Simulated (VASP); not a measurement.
Input of a VASP 6.6.1 run:

Contents of INCAR:

```
SYSTEM = Rh
ALGO = Normal
EDIFF = 1E-6
ENCUT = 500
GGA = PS
GGA_COMPAT = .False.
ISIF = 2
ISMEAR = 0
LASPH = .True.
LCHARG = .True.
LELF = .True.
LREAL = .False.
LVHAR = .True.
LWAVE = .False.
NBANDS = 14
NELM = 120
PREC = Accurate
SIGMA = 0.1
```

File KPOINTS:

```
k-points
0
Gamma
  18 18 18
  0 0 0
```

The input POSCAR:

```
Rh
1.0
    0.0000000000      1.8900863205      1.8900863205
    1.8900863205      0.0000000000      1.8900863205
    1.8900863205      1.8900863205      0.0000000000
Rh
1
Direct
    0.0000000000      0.0000000000      0.0000000000
```

Potentials or basis: VASP PAW PBE potentials, release 64 (Rh_pv).

The run is started by

```console
$ cat potpaw_PBE.64/Rh_pv/POTCAR > POTCAR
$ mpirun -np 1 vasp_std > vasp.out
```

(1) Predict the pressure.

(2) Predict the band gap on the k mesh.

## Answers

(1) -0.1 GPa.

(2) zero (an odd number of electrons rules out a gap without spin polarisation).

Caveat: the PAW data sets were made with another functional, which shifts forces and pressure a little.

Time and hardware: the PBEsol single point behind this needed 34 s on one MPI rank of Intel Xeon (Emerald Rapids). The host was shared with other jobs, which can slow a run.
